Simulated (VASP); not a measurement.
# Al6N5 (a cell with a defect) in VASP: a series of runs

The runs below take Al6N5 (a cell with a defect) through single point, with PBE.

All numbers are computed with VASP 6.6.1; they aren't measurements. Logs are shortened: lines on timing, memory, paths and dates and some standing lists are left out, and cuts for length are marked.

### Step 1. The cell of the first run

The cell holds a defect, 11 atoms: a = 5.340 Å, b = 5.340 Å, c = 5.340 Å, α = 65.01°, β = 65.01°, γ = 65.01°.

### Step 2. Single point, PBE

Input file INCAR:

```
  PREC = Accurate
  ENCUT = 520
  EDIFF = 1E-6
  ISMEAR = 0
  SIGMA = 0.05
  LREAL = False
  LASPH = True
  NELM = 80
  ALGO = Normal
  ISIF = 2
  LWAVE = False
  LCHARG = False
  GGA = PE
  NELECT = 40.0
  NBANDS = 32
```

Input file KPOINTS:

```
Automatic mesh
0
Gamma
  6 6 6
```

Input file POSCAR:

```
Al6N5
1.0
    1.6567491603      2.8695737211     -4.1874629538
    1.6567491603     -2.8695737211     -4.1874629538
   -3.3134983206      0.0000000000     -4.1874629538
Al N
6 5
Direct
    0.7500000000      0.0833333333      0.4166666667
    0.4166666667      0.7500000000      0.0833333333
    0.0833333333      0.4166666667      0.7500000000
    0.9166666667      0.5833333333      0.2500000000
    0.5833333333      0.2500000000      0.9166666667
    0.2500000000      0.9166666667      0.5833333333
    0.5833333333      0.9166666667      0.2500000000
    0.2500000000      0.5833333333      0.9166666667
    0.7500000000      0.4166666667      0.0833333333
    0.4428949875      0.0645401541      0.6861853208
    0.0833333333      0.7500000000      0.4166666667
```

Potentials or basis: VASP PAW PBE potentials, release 64 (Al, N).

On the command line:

```
cat potpaw_PBE.64/Al/POTCAR potpaw_PBE.64/N/POTCAR > POTCAR
mpirun -np 1 vasp_std > vasp.out
```

OUTCAR:

```text
PREC = Accurate
   ENCUT = 520
   EDIFF = 1E-6
   ISMEAR = 0
   LREAL = False
   LASPH = True
   NELM = 80
   ISIF = 2
   GGA = PE
   NELECT = 40.0

 ion  position               nearest neighbor table
   1  0.750  0.083  0.417-  10 1.67  11 1.91   9 1.91   7 2.09   6 2.84   6 2.84   5 2.84   5 2.84
                             4 2.84   4 2.84   2 3.31   3 3.31   3 3.31   2 3.31   2 3.31   3 3.31
   2  0.417  0.750  0.083-   9 1.91  11 1.91  10 2.07   8 2.09   7 2.09   5 2.84   5 2.84   6 2.84
                             6 2.84   4 2.84   4 2.84   1 3.31   3 3.31   3 3.31   1 3.31   1 3.31
   3  0.083  0.417  0.750-   9 1.91  11 1.91  10 2.07   8 2.09   4 2.84   4 2.84   6 2.84   5 2.84
                             6 2.84   5 2.84   2 3.31   1 3.31   1 3.31   2 3.31   2 3.31   1 3.31
   4  0.917  0.583  0.250-   8 1.91   7 1.91   9 2.09  11 2.09   3 2.84   3 2.84   2 2.84   1 2.84
                             1 2.84   2 2.84   6 3.31   5 3.31   6 3.31   5 3.31   5 3.31   6 3.31
   5  0.583  0.250  0.917-   7 1.91   8 1.91   9 2.09  10 2.34   2 2.84   2 2.84   1 2.84   1 2.84
                             3 2.84   3 2.84   6 3.31   4 3.31   4 3.31   6 3.31   6 3.31   4 3.31
   6  0.250  0.917  0.583-  10 1.88   7 1.91   8 1.91  11 2.09   1 2.84   1 2.84   2 2.84   2 2.84
                             3 2.84   3 2.84   5 3.31   4 3.31   4 3.31   5 3.31   5 3.31   4 3.31
   7  0.583  0.917  0.250-   5 1.91   6 1.91   4 1.91   2 2.09   1 2.09
   8  0.250  0.583  0.917-   4 1.91   5 1.91   6 1.91   3 2.09   2 2.09
   9  0.750  0.417  0.083-   3 1.91   2 1.91   1 1.91   4 2.09   5 2.09
  10  0.443  0.065  0.686-   1 1.67   6 1.88   2 2.07   3 2.07   5 2.34
  11  0.083  0.750  0.417-   3 1.91   1 1.91   2 1.91   4 2.09   6 2.09

  LATTYP: Found a trigonal (rhomboedric) cell.
 ALAT       =     5.3398611509
 COS(alpha) =     0.4224297173

  Lattice vectors:

 A1 = (   1.6567491603,   2.8695737211,  -4.1874629538)
 A2 = (   1.6567491603,  -2.8695737211,  -4.1874629538)
 A3 = (  -3.3134983206,   0.0000000000,  -4.1874629538)

Analysis of symmetry for initial positions (statically):
=====================================================================
 Subroutine PRICEL returns:
 Original cell was already a primitive cell.

 Routine SETGRP: Setting up the symmetry group for a
 trigonal (rhombohedral) supercell.

 Subroutine GETGRP returns: Found  1 space group operations
 (whereof  1 operations were pure point group operations)
 out of a pool of 12 trial point group operations.

The static configuration has the point symmetry C_1 .

Analysis of symmetry for dynamics (positions and initial velocities):
=====================================================================
 Subroutine PRICEL returns:
 Original cell was already a primitive cell.

 Routine SETGRP: Setting up the symmetry group for a
 trigonal (rhombohedral) supercell.

 Subroutine GETGRP returns: Found  1 space group operations
 (whereof  1 operations were pure point group operations)
 out of a pool of 12 trial point group operations.

The dynamic configuration has the point symmetry C_1 .

 Subroutine INISYM returns: Found  1 space group operations
 (whereof  1 operations are pure point group operations),
 and found     1 'primitive' translations

----------------------------------------------------------------------------------------

                                     Primitive cell

  volume of cell :     119.4473

  direct lattice vectors                    reciprocal lattice vectors
     1.656749160  2.869573721 -4.187462954     0.100598612  0.174241908 -0.079602694
     1.656749160 -2.869573721 -4.187462954     0.100598612 -0.174241908 -0.079602694
    -3.313498321  0.000000000 -4.187462954    -0.201197225  0.000000000 -0.079602694

  length of vectors
     5.339861151  5.339861151  5.339861151     0.216372161  0.216372161  0.216372161

  position of ions in fractional coordinates (direct lattice)
     0.750000000  0.083333333  0.416666667
     0.416666667  0.750000000  0.083333333
     0.083333333  0.416666667  0.750000000
     0.916666667  0.583333333  0.250000000
     0.583333333  0.250000000  0.916666667
     0.250000000  0.916666667  0.583333333
     0.583333333  0.916666667  0.250000000
     0.250000000  0.583333333  0.916666667
     0.750000000  0.416666667  0.083333333
     0.442894987  0.064540154  0.686185321
     0.083333333  0.750000000  0.416666667

  ion indices of the primitive-cell ions
   primitive index   ion index
                 1           1
                 2           2
                 3           3
                 4           4
                 5           5
                 6           6
                 7           7
                 8           8
                 9           9
                10          10
                11          11

----------------------------------------------------------------------------------------

 KPOINTS: Automatic mesh

Automatic generation of k-mesh.
 Grid dimensions read from file:
 generate k-points for:    6    6    6

 Generating k-lattice:

  Cartesian coordinates                     Fractional coordinates (reciprocal lattice)
     0.016766435  0.029040318 -0.013267116     0.166666667 -0.000000000  0.000000000
     0.016766435 -0.029040318 -0.013267116    -0.000000000  0.166666667  0.000000000
    -0.033532871  0.000000000 -0.013267116     0.000000000  0.000000000  0.166666667

  Length of vectors
     0.036062027  0.036062027  0.036062027

  Shift w.r.t. Gamma in fractional coordinates (k-lattice)
     0.000000000  0.000000000  0.000000000

 Subroutine IBZKPT returns following result:
 ===========================================

 Found    112 irreducible k-points:

 Following reciprocal coordinates:
            Coordinates               Weight
  0.000000  0.000000  0.000000      1.000000
  0.166667  0.000000 -0.000000      2.000000
  0.000000  0.166667 -0.000000      2.000000
  0.000000  0.000000  0.166667      2.000000
  0.333333 -0.000000  0.000000      2.000000
 -0.000000  0.333333  0.000000      2.000000
[... 16 lines left out ...]
 -0.166667  0.500000  0.000000      2.000000
  0.166667  0.000000  0.500000      2.000000
 [... further k-points ...]
   k-points           NKPTS =    112   k-points in BZ     NKDIM =    112   number of bands    NBANDS=     32
   number of dos      NEDOS =    301   number of ions     NIONS =     11
   total plane-waves  NPLWV =  64000
   dimension x,y,z NGX =    40 NGY =   40 NGZ =   40
   dimension x,y,z NGXF=    80 NGYF=   80 NGZF=   80
   ions per type =               6   5
   NGX,Y,Z   is equivalent  to a cutoff of  12.45, 12.45, 12.45 a.u.
   NGXF,Y,Z  is equivalent  to a cutoff of  24.91, 24.91, 24.91 a.u.
 SYSTEM =  unknown system
   PREC   = accura    normal or accurate (medium, high low for compatibility)
   ISTART =      0    job   : 0-new  1-cont  2-samecut
   ICHARG =      2    charge: 1-file 2-atom 10-const
   ISPIN  =      1    spin polarized calculation?
   LNONCOLLINEAR =      F non collinear calculations
   LSORBIT =      F    spin-orbit coupling
   LASPH  =      T    aspherical Exc in radial PAW
   ENCUT  =  520.0 eV  38.22 Ry    6.18 a.u.   9.93  9.93  9.93*2*pi/ulx,y,z
   NELM   =     80;   NELMIN=  2; NELMDL= -5     # of ELM steps
   EDIFF  = 0.1E-05   stopping-criterion for ELM
   LREAL  =      F    real-space projection
   EDIFFG = 0.1E-04   stopping-criterion for IOM
   NSW    =      0    number of steps for IOM
   IBRION =     -1    ionic relax: 0-MD 1-quasi-New 2-CG
   NFREE  =      0    steps in history (QN), initial steepest desc. (CG)
   ISIF   =      2    stress and relaxation
   ISYM   =      2    0-nonsym 1-usesym 2-fastsym
   POTIM  = 0.5000    time-step for ionic-motion
   TEBEG  =    0.0;   TEEND  =   0.0 temperature during run
   PSTRESS=    0.0 pullay stress
   NELECT =      40.0000    total number of electrons
   NUPDOWN=      -1.0000    fix difference up-down
   EMIN   =  10.00;   EMAX   =-10.00  energy-range for DOS
   EFERMI =   0.00;   METHOD = LEGACY
   ISMEAR =     0;   SIGMA  =   0.05  broadening in eV -4-tet -1-fermi 0-gaus
   EFERMI_NEDOS =   21; number of points for ismear=-14 and -15
   IALGO  =     38    algorithm
   IMIX   =      4    mixing-type and parameters
     AMIX     =   0.40;   BMIX     =  1.00
     AMIX_MAG =   1.60;   BMIX_MAG =  1.00
  volume/ion in A,a.u.               =      10.86        73.28
  Fermi-wavevector in a.u.,A,eV,Ry     =   1.136849  2.148333 17.584512  1.292425
  Thomas-Fermi vector in A             =   2.273554
   LORBIT       =      0    0 simple, 1 ext, 2 COOP (PROOUT), +10 PAW based schemes
   GGA     = PE    functional components
   LHFCALC =     F    Hartree Fock is set to
   AEXX    =    0.0000 exact exchange contribution
   IVDW    =     0    specifies the selected vdW correction
   LEPSILON=     F    determine dielectric tensor
   LRPA    =     F    only Hartree local field effects (RPA)
 non-spin polarized calculation
 Gauss-broadening in eV      SIGMA  =   0.05
  energy-cutoff  :      520.00
  volume of cell :      119.45
 maximum number of plane-waves:      3244
   NGX = 19   NGY = 19   NGZ = 19

 number of electron      40.0000001 magnetization

 Free energy of the ion-electron system (eV)
  ---------------------------------------------------
  ext. energy  EPLUGINS =         0.00000000
  ---------------------------------------------------
  free energy    TOTEN  =       -96.71612307 eV

  energy without entropy =      -96.71258546  energy(sigma->0) =      -96.71435427

 E-fermi :   6.5292     XC(G=0): -10.5073

 val. band max:        6.5250221804   @ k =   0.0000   0.0000   0.1667
 cond. band min:       6.5350299340   @ k =   0.1667  -0.3333   0.1667
 fundamental gap:      0.0100077536
 Fermi energy:         6.5291825548

 k-point     1 :       0.0000    0.0000    0.0000
  band No.  band energies     occupation
      1      -8.9377      2.00000
      2      -6.9323      2.00000
      3      -6.7874      2.00000
      4      -6.4205      2.00000
      5      -5.8983      2.00000
      6       0.9793      2.00000
[... 829 lines left out ...]
     31      15.6993      0.00000
     32      16.2185      0.00000

 [... further k-points ...]

------------------------ aborting loop because EDIFF is reached ----------------------------------------

  FORCE on cell =-STRESS in cart. coord.  units (eV):
  Direction    XX          YY          ZZ          XY          YZ          ZX
  --------------------------------------------------------------------------------------
  -------------------------------------------------------------------------------------
  Total      -25.9186664    -31.4066235    -31.5896896      3.8178828     -1.3388235     -1.6956146
  in kB     -347.6537034   -421.2650758   -423.7205893     51.2102385    -17.9579828    -22.7437119
  external PRESSURE =    -397.5464562 kB  Pullay stress =       0.0000000 kB

 VOLUME and BASIS-vectors are now :
 -----------------------------------------------------------------------------
  energy-cutoff  :      520.00
  volume of cell :      119.45
      direct lattice vectors                 reciprocal lattice vectors
     1.656749160  2.869573721 -4.187462954     0.100598612  0.174241908 -0.079602694
     1.656749160 -2.869573721 -4.187462954     0.100598612 -0.174241908 -0.079602694
    -3.313498321  0.000000000 -4.187462954    -0.201197225  0.000000000 -0.079602694

 POSITION                                       TOTAL-FORCE (eV/Angst)
 -----------------------------------------------------------------------------------
     -0.00000      1.91305     -5.23433         3.925540      2.208809      2.085535
      1.65675     -0.95652     -5.23433         0.655465     -0.060543      0.321580
     -1.65675     -0.95652     -5.23433         0.388211      0.557257     -2.488127
      1.65675      0.95652     -7.32806         1.852969     -1.070357     -0.045276
     -1.65675      0.95652     -7.32806        -1.661581     -0.978597     -0.318395
      0.00000     -1.91305     -7.32806        -0.097617      2.205424      1.176600
      1.65675     -0.95652     -7.32806         0.972137      0.149634      1.614707
     -1.65675     -0.95652     -7.32806        -0.262947      0.529932      0.375504
      1.65675      0.95652     -5.23433         0.203213      1.015162     -0.010023
     -1.43298      1.08572     -4.99824        -5.552964     -4.169297     -2.716606
     -0.00000     -1.91305     -5.23433        -0.422425     -0.387424      0.004500
 -----------------------------------------------------------------------------------
    total drift:                               -0.000024      0.000274      0.000058

  FREE ENERGIE OF THE ION-ELECTRON SYSTEM (eV)
  ---------------------------------------------------
  free  energy   TOTEN  =       -96.7161230713 eV

  energy  without entropy=      -96.7125854631  energy(sigma->0) =      -96.71435427
```

Run time: 3.6 min. Hardware: 1 thread of AMD EPYC 9R45 (Zen 5), shared host; peak memory 0.41 GiB.

Results:

```yaml
Free_energy: -96.7161 eV
Largest_force: 7.456 eV/Å
```

Forces in eV/Å, atoms in the order of the input:
```
Al   3.926  2.209  2.086
Al   0.655 -0.061  0.322
Al   0.388  0.557 -2.488
Al   1.853 -1.070 -0.045
Al  -1.662 -0.979 -0.318
Al  -0.098  2.205  1.177
N    0.972  0.150  1.615
N   -0.263  0.530  0.376
N    0.203  1.015 -0.010
N   -5.553 -4.169 -2.717
N   -0.422 -0.387  0.004
```

Caveat: the cell carries a net charge on a neutralising background, which shifts energy and pressure; the cell differs from its parent crystal (atoms taken out, atom 10 moved 0.000 of the way to it and +0.350 Å across, host rigid); the cell is charged against a uniform background, so pressure and absolute levels hang on convention.

### Step 3. Single point, PBE

Input file INCAR:

```
PREC = Accurate ; ENCUT = 520
EDIFF = 1E-7 ; ISMEAR = 0
SIGMA = 0.05 ; LREAL = F
LASPH = T ; NELM = 100
ALGO = Normal ; ISIF = 2
LWAVE = F ; LCHARG = T
GGA = PE ; LELF = T
LVHAR = T ; NBANDS = 32
NELECT = 40.0
```

Input file KPOINTS:

```
regular mesh
0
Gamma
  6 6 6
```

Edit POSCAR of step 2 so:

```diff
@@ -17,3 +17,3 @@
     0.7500000000      0.4166666667      0.0833333333
-    0.4428949875      0.0645401541      0.6861853208
+    0.3410525063      0.0718965896      0.8027406730
     0.0833333333      0.7500000000      0.4166666667
```

Potentials or basis: VASP PAW PBE potentials, release 64 (Al, N).

On the command line:

```
cat potpaw_PBE.64/Al/POTCAR potpaw_PBE.64/N/POTCAR > POTCAR
mpirun -np 1 vasp_std > vasp.out
```

It took 3.7 min on 1 thread of AMD EPYC 9R45 (Zen 5), shared host; peak memory 0.41 GiB.

Results (log left out):

```yaml
Free_energy: -96.8062 eV
Largest_force: 4.360 eV/Å
```

Forces on the atoms (eV/Å):
```
Al  -0.285 -0.206  2.807
Al  -1.821  1.058 -0.195
Al  -0.101 -1.951 -2.746
Al   1.848 -1.161  0.021
Al  -2.051 -1.158 -0.299
Al  -0.227  1.999  0.422
N    0.032 -0.125 -0.116
N   -0.183  0.577  0.285
N   -0.203  0.250 -0.026
N    4.224  1.050 -0.264
N   -1.233 -0.333  0.111
```

Levels at points of the mesh, in eV from the Fermi level:
```
           k point  band 17  band 18  band 19  band 20  band 21  band 22  band 23  band 24
(0.00, 0.00, 0.00)    -1.35    -0.60    -0.40    -0.05     0.46     3.49     4.26     5.23
(0.50, 0.00, 0.00)    -1.30    -1.18    -0.55    -0.05     0.21     2.95     4.09     4.95
(0.00, 0.50, 0.00)    -1.60    -1.01    -0.69    -0.19     0.28     3.03     3.98     4.93
(0.00, 0.00, 0.50)    -1.11    -1.00    -0.38    -0.02     0.11     2.85     4.05     4.43
(0.50, 0.50, 0.00)    -1.76    -1.48    -0.88    -0.34    -0.06     3.42     3.90     4.96
(0.50, 0.00, 0.50)    -1.46    -1.30    -0.53    -0.08     0.07     3.34     4.04     4.46
(0.00, 0.50, 0.50)    -1.60    -1.40    -0.60    -0.20     0.09     3.53     3.84     4.46
(0.50, 0.50, 0.50)    -1.67    -1.60    -1.42    -1.17     0.98     3.19     3.79     3.99
```

Caveat: the cell carries a net charge on a neutralising background, which shifts energy and pressure; the cell differs from its parent crystal (atoms taken out, atom 10 moved -0.125 of the way to it and -0.175 Å across, host rigid); the cell is charged against a uniform background, so pressure and absolute levels hang on convention.

### Step 4. Single point, PBE

Input file INCAR:

```
SYSTEM = Al6N5
PREC = Accurate
ENCUT = 520
EDIFF = 1E-7
ISMEAR = 0
SIGMA = 0.05
LREAL = .FALSE.
LASPH = .TRUE.
NELM = 80
ALGO = Normal
ISIF = 2
LWAVE = .FALSE.
LCHARG = .FALSE.
GGA = PE
NELECT = 40.0
NBANDS = 32
```

Input file KPOINTS:

```
Automatic mesh
0
G
  6 6 6
  0 0 0
```

Edit POSCAR of step 3 so:

```diff
@@ -17,3 +17,3 @@
     0.7500000000      0.4166666667      0.0833333333
-    0.3410525063      0.0718965896      0.8027406730
+    0.3148241855      0.0906897688      0.8665553522
     0.0833333333      0.7500000000      0.4166666667
```

On the command line:

```
cat potpaw_PBE.64/Al/POTCAR potpaw_PBE.64/N/POTCAR > POTCAR
mpirun -np 1 vasp_std > vasp.out
```

It took 3.8 min on 1 thread of AMD EPYC 9R45 (Zen 5), shared host; peak memory 0.41 GiB.

Results (log left out):

```yaml
Free_energy: -95.3463 eV
Largest_force: 5.608 eV/Å
```

Forces on the atoms (eV/Å):
```
Al   0.411  0.156  2.420
Al  -3.091  2.691  0.061
Al   0.603 -3.863 -2.218
Al   1.659 -0.983  0.062
Al  -1.966 -1.073 -0.589
Al  -0.467  1.559  0.495
N   -0.684 -0.113 -1.061
N    0.368  0.089 -0.526
N   -0.362 -0.136 -0.124
N    5.109  1.903  1.314
N   -1.579 -0.230  0.166
```

Levels at points of the mesh, in eV from the Fermi level:
```tsv
k point	band 16	band 17	band 18	band 19	band 20	band 21	band 22	band 23	band 24	band 25
(0.00, 0.00, 0.00)	-1.91	-1.17	-0.52	-0.33	-0.12	0.54	3.15	4.13	4.59	5.82
(0.50, 0.00, 0.00)	-1.61	-1.29	-1.24	-0.56	0.02	0.26	2.69	3.81	4.96	5.69
(0.00, 0.50, 0.00)	-2.15	-1.67	-1.06	-0.64	-0.16	0.48	2.99	3.55	4.87	5.28
(0.00, 0.00, 0.50)	-1.50	-1.03	-0.85	-0.34	0.04	0.18	2.74	3.50	4.40	5.55
(0.50, 0.50, 0.00)	-1.96	-1.65	-1.58	-0.92	-0.40	-0.18	3.05	3.77	5.02	5.45
(0.50, 0.00, 0.50)	-1.83	-1.45	-1.23	-0.55	-0.18	0.22	3.20	3.91	4.43	5.80
(0.00, 0.50, 0.50)	-1.92	-1.57	-1.39	-0.62	-0.20	0.24	3.07	3.83	4.16	5.38
(0.50, 0.50, 0.50)	-1.76	-1.72	-1.61	-1.35	-0.92	0.81	2.93	3.79	3.96	6.22
```

Caveat: the cell carries a net charge on a neutralising background, which shifts energy and pressure; the cell differs from its parent crystal (atoms taken out, atom 10 moved -0.125 of the way to it and -0.525 Å across, host rigid); the cell is charged against a uniform background, so pressure and absolute levels hang on convention.
